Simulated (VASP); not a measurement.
# LiTaBr4 (P6/mmm) in VASP: relaxation of cell and atoms with PBE

Aim: the relaxation of cell and atoms of LiTaBr4 with PBE.

Everything below comes from runs of VASP 6.6.1. Logs are shortened: lines on timing, memory, paths and dates and some standing lists are left out, and cuts for length are marked.

## (1) The cell of the first run

It takes space group P6/mmm (No. 191, hexagonal). Conventional cell: a = 4.238 Å, b = 4.238 Å, c = 8.783 Å, α = 90.00°, β = 90.00°, γ = 120.00°. Within 4.4 Å of Li (site symmetry 6/mmm) lie 12 Br at 3.21 Å and 6 Li at 4.24 Å and 2 Ta at 4.39 Å. Within 4.4 Å of Ta (site symmetry 6/mmm) lie 12 Br at 3.37 Å and 6 Ta at 4.24 Å and 2 Li at 4.39 Å. Within 3.4 Å of Br (site symmetry 3m) lie 3 Br at 2.45 Å and 3 Li at 3.21 Å and 3 Ta at 3.37 Å.

The cell was built from a structure type or drawn by symmetry, and may not be a known phase.

## (2) Relaxation of cell and atoms, PBE

File INCAR:

```
  PREC = Accurate
  ENCUT = 600
  EDIFF = 1E-7
  ISMEAR = 0
  SIGMA = 0.1
  LREAL = False
  LASPH = True
  NELM = 100
  ALGO = Normal
  ISIF = 3
  LWAVE = False
  LCHARG = False
  GGA = PE
  IBRION = 2
  NSW = 90
  EDIFFG = -0.04
```

File KPOINTS:

```
Automatic mesh
0
Gamma
  6 6 2
```

File POSCAR:

```
LiTaBr4
1.0
    4.2384045700      0.0000000000      0.0000000000
   -2.1192022800      3.6705660300      0.0000000000
    0.0000000000      0.0000000000      8.7829358100
Li Ta Br
1 1 4
Direct
    0.0000000000      0.0000000000      0.5000000000
    0.0000000000      0.0000000000      0.0000000000
    0.3333333300      0.6666666700      0.7366909400
    0.3333333300      0.6666666700      0.2633090600
    0.6666666700      0.3333333300      0.7366909400
    0.6666666700      0.3333333300      0.2633090600
```

Potentials or basis: VASP PAW PBE potentials, release 64 (Li_sv, Ta_pv, Br).

Run with:

```
$ cat potpaw_PBE.64/Li_sv/POTCAR potpaw_PBE.64/Ta_pv/POTCAR potpaw_PBE.64/Br/POTCAR > POTCAR
$ mpirun -np 1 vasp_std > vasp.out
```

OUTCAR:

```text
PREC = Accurate
   ENCUT = 600
   EDIFF = 1E-7
   ISMEAR = 0
   LREAL = False
   LASPH = True
   NELM = 100
   ISIF = 3
   GGA = PE
   IBRION = 2
   NSW = 90
   EDIFFG = -0.04

 ion  position               nearest neighbor table
   1  0.000  0.000  0.500-
   2  0.000  0.000  0.000-
   3  0.333  0.667  0.737-   5 2.45   5 2.45   5 2.45
   4  0.333  0.667  0.263-   6 2.45   6 2.45   6 2.45
   5  0.667  0.333  0.737-   3 2.45   3 2.45   3 2.45
   6  0.667  0.333  0.263-   4 2.45   4 2.45   4 2.45

  LATTYP: Found a hexagonal cell.
 ALAT       =     4.2384045700
 C/A-ratio  =     2.0722268639

  Lattice vectors:

 A1 = (   4.2384045700,   0.0000000000,   0.0000000000)
 A2 = (  -2.1192022800,   3.6705660300,   0.0000000000)
 A3 = (   0.0000000000,   0.0000000000,   8.7829358100)

Analysis of symmetry for initial positions (statically):
=====================================================================
 Subroutine PRICEL returns:
 Original cell was already a primitive cell.

 Routine SETGRP: Setting up the symmetry group for a
 hexagonal supercell.

 Subroutine GETGRP returns: Found 24 space group operations
 (whereof 24 operations were pure point group operations)
 out of a pool of 24 trial point group operations.

The static configuration has the point symmetry D_6h.

Analysis of symmetry for dynamics (positions and initial velocities):
=====================================================================
 Subroutine PRICEL returns:
 Original cell was already a primitive cell.

 Routine SETGRP: Setting up the symmetry group for a
 hexagonal supercell.

 Subroutine GETGRP returns: Found 24 space group operations
 (whereof 24 operations were pure point group operations)
 out of a pool of 24 trial point group operations.

The dynamic configuration has the point symmetry D_6h.

 Subroutine INISYM returns: Found 24 space group operations
 (whereof 24 operations are pure point group operations),
 and found     1 'primitive' translations

----------------------------------------------------------------------------------------

                                     Primitive cell

  volume of cell :     136.6392
[... 83 lines left out ...]
   LASPH  =      T    aspherical Exc in radial PAW
   ENCUT  =  600.0 eV  44.10 Ry    6.64 a.u.   8.47  8.47 17.54*2*pi/ulx,y,z
   NELM   =    100;   NELMIN=  2; NELMDL= -5     # of ELM steps
   EDIFF  = 0.1E-06   stopping-criterion for ELM
   LREAL  =      F    real-space projection
   EDIFFG = -.4E-01   stopping-criterion for IOM
   NSW    =     90    number of steps for IOM
   IBRION =      2    ionic relax: 0-MD 1-quasi-New 2-CG
   NFREE  =      1    steps in history (QN), initial steepest desc. (CG)
   ISIF   =      3    stress and relaxation
   ISYM   =      2    0-nonsym 1-usesym 2-fastsym
   POTIM  = 0.5000    time-step for ionic-motion
   TEBEG  =    0.0;   TEEND  =   0.0 temperature during run
   PSTRESS=    0.0 pullay stress
   NELECT =      42.0000    total number of electrons
   NUPDOWN=      -1.0000    fix difference up-down
   EMIN   =  10.00;   EMAX   =-10.00  energy-range for DOS
   EFERMI =   0.00;   METHOD = LEGACY
   ISMEAR =     0;   SIGMA  =   0.10  broadening in eV -4-tet -1-fermi 0-gaus
   EFERMI_NEDOS =   21; number of points for ismear=-14 and -15
   IALGO  =     38    algorithm
   IMIX   =      4    mixing-type and parameters
     AMIX     =   0.40;   BMIX     =  1.00
     AMIX_MAG =   1.60;   BMIX_MAG =  1.00
  volume/ion in A,a.u.               =      22.77       153.68
  Fermi-wavevector in a.u.,A,eV,Ry     =   1.104840  2.087846 16.608255  1.220672
  Thomas-Fermi vector in A             =   2.241319
   LORBIT       =      0    0 simple, 1 ext, 2 COOP (PROOUT), +10 PAW based schemes
   GGA     = PE    functional components
   LHFCALC =     F    Hartree Fock is set to
   AEXX    =    0.0000 exact exchange contribution
   IVDW    =     0    specifies the selected vdW correction
   LEPSILON=     F    determine dielectric tensor
   LRPA    =     F    only Hartree local field effects (RPA)
 conjugate gradient relaxation of ions
 non-spin polarized calculation
 Gauss-broadening in eV      SIGMA  =   0.10
  energy-cutoff  :      600.00
  volume of cell :      136.64
 maximum number of plane-waves:      4637
 NGX is ok and might be reduce to    36
   NGX = 17   NGY = 17   NGZ = 35

--------------------------------------- Ionic step        1  -------------------------------------------

 number of electron      41.9999997 magnetization

 Free energy of the ion-electron system (eV)
  ---------------------------------------------------
  ext. energy  EPLUGINS =         0.00000000
  ---------------------------------------------------
  free energy    TOTEN  =       -10.26219708 eV

  energy without entropy =      -10.21793056  energy(sigma->0) =      -10.24006382

------------------------ aborting loop because EDIFF is reached ----------------------------------------

  FORCE on cell =-STRESS in cart. coord.  units (eV):
  Direction    XX          YY          ZZ          XY          YZ          ZX
  --------------------------------------------------------------------------------------
  -------------------------------------------------------------------------------------
  Total       26.0145874     26.0145874     -4.5625718      0.0000000      0.0000000     -0.0000000
  in kB      305.0368908    305.0368909    -53.4989344      0.0000004      0.0000000     -0.0000000
  external PRESSURE =     185.5249491 kB  Pullay stress =       0.0000000 kB
[... 101 lines left out ...]
  FREE ENERGIE OF THE ION-ELECTRON SYSTEM (eV)
  ---------------------------------------------------
  free  energy   TOTEN  =       -14.9278097915 eV

  energy  without entropy=      -14.8401890723  energy(sigma->0) =      -14.88399943

[... ionic steps 4 to 15 ...]

--------------------------------------- Ionic step       16  -------------------------------------------

 number of electron      41.9999994 magnetization

------------------------ aborting loop because EDIFF is reached ----------------------------------------
[... 75 lines left out ...]
--------------------------------------- Ionic step       18  -------------------------------------------

 number of electron      41.9999992 magnetization

 Free energy of the ion-electron system (eV)
  ---------------------------------------------------
  ext. energy  EPLUGINS =         0.00000000
  ---------------------------------------------------
  free energy    TOTEN  =       -17.67871342 eV

  energy without entropy =      -17.66951997  energy(sigma->0) =      -17.67411669

 E-fermi :   3.4558     XC(G=0):  -9.1832

 val. band max:        3.4195612695   @ k =   0.3333   0.3333   0.5000
 cond. band min:       3.4989920088   @ k =   0.3333   0.3333   0.0000
 fundamental gap:      0.0794307393
 Fermi energy:         3.4558150376

 k-point     1 :       0.0000    0.0000    0.0000
  band No.  band energies     occupation
      1     -44.2419      2.00000
      2     -33.1113      2.00000
      3     -33.1113      2.00000
      4     -32.4401      2.00000
      5     -13.3556      2.00000
      6     -12.6714      2.00000
[... 414 lines left out ...]
  FREE ENERGIE OF THE ION-ELECTRON SYSTEM (eV)
  ---------------------------------------------------
  free  energy   TOTEN  =       -17.6787134185 eV

  energy  without entropy=      -17.6695199689  energy(sigma->0) =      -17.67411669

 reached required accuracy - stopping structural energy minimisation
```

CONTCAR:

```text
LiTaBr4
   1.00000000000000
     5.0089281639992320    0.0000000007101612   -0.0000000000000000
    -2.5044640754756196    4.3378590366331364   -0.0000000000000000
     0.0000000000000000    0.0000000000000000    6.8027741625026268
  Li              Ta              Br
     1     1     4
Direct
     0.0000000000000000    0.0000000000000000    0.5000000000000000
     0.0000000000000000    0.0000000000000000    0.0000000000000000
     0.3333333300000021    0.6666666699999979    0.7740526902968502
     0.3333333300000021    0.6666666699999979    0.2259473097031501
     0.6666666699999979    0.3333333300000021    0.7740526902968502
     0.6666666699999979    0.3333333300000021    0.2259473097031501

  0.00000000E+00  0.00000000E+00  0.00000000E+00
  0.00000000E+00  0.00000000E+00  0.00000000E+00
  0.00000000E+00  0.00000000E+00  0.00000000E+00
  0.00000000E+00  0.00000000E+00  0.00000000E+00
  0.00000000E+00  0.00000000E+00  0.00000000E+00
  0.00000000E+00  0.00000000E+00  0.00000000E+00
```

Wall time 20 min (1 thread of Intel Xeon Platinum 8259CL at 2.50GHz (Skylake/Cascade Lake), shared host); peak memory 0.34 GiB.

What came out:

| Item | Value |
| --- | --- |
| Free energy | -17.6787 eV |
| Relaxed volume | 24.64 Å³/atom |
| Relaxed cell | a = 5.009 Å, b = 5.009 Å, c = 6.803 Å, α = 90.00°, β = 90.00°, γ = 120.00° |
| Space group after relaxing (to 0.1 Å) | P6/mmm (No. 191) |
| Energy gained by relaxing | 1236.1 meV/atom |
| Ionic steps | 18 |
| Pressure after relaxing | 0.0 GPa |
| Largest force after relaxing | 0.020 eV/Å |
| Band gap on the k mesh | zero (filled and empty bands touch) |

Forces on the atoms (eV/Å):
```
Li   0.000  0.000  0.000
Ta   0.000  0.000  0.000
Br   0.000  0.000  0.020
Br   0.000  0.000 -0.020
Br   0.000  0.000  0.020
Br   0.000  0.000 -0.020
```

Stress tensor (GPa, compression positive):
```
-0.02  0.00  0.00
 0.00 -0.02  0.00
 0.00  0.00  0.08
```

The path:
```tsv
step	energy change (eV)	largest force (eV/Å)	pressure (GPa)	volume (Å³)
1	0.0000	0.1498	18.55	136.64
2	-4.6414	0.8378	-2.70	192.45
3	-4.6656	0.8461	-3.13	195.84
4	-4.6635	0.8513	-3.83	202.69
5	-4.6719	0.8491	-3.37	197.97
6	-5.7414	1.0878	-4.43	184.62
7	-5.6863	0.7101	2.98	139.68
8	-6.4980	0.7810	-3.40	158.90
9	-6.5168	1.0133	-4.24	164.69
10	-7.0248	0.1525	2.06	137.57
11	-7.0458	0.3575	0.64	141.38
12	-7.3342	0.4059	1.19	140.94
13	-7.3363	0.4145	1.26	140.89
14	-7.3358	0.4316	1.41	140.80
15	-7.3369	0.4221	1.33	140.85
16	-7.3996	0.2144	0.06	146.01
17	-7.4080	0.1145	-0.50	148.75
18	-7.4165	0.0202	0.01	147.81
```

Final structure:
```
CELL_PARAMETERS angstrom
5.00893 0.00000 0.00000
-2.50446 4.33786 0.00000
0.00000 0.00000 6.80277
ATOMIC_POSITIONS crystal
Li 0.00000 0.00000 0.50000
Ta 0.00000 0.00000 0.00000
Br 0.33333 0.66667 0.77405
Br 0.33333 0.66667 0.22595
Br 0.66667 0.33333 0.77405
Br 0.66667 0.33333 0.22595
```

Caveat: the cutoff is under 1.25 times the usual one of these potentials, so pressure, stress and relaxed cells hold a basis-set (Pulay) error; a cell axis changed by over 15 % at a fixed basis, so the end point is rough; spin-orbit coupling is left out, which moves the levels of the heavy elements.
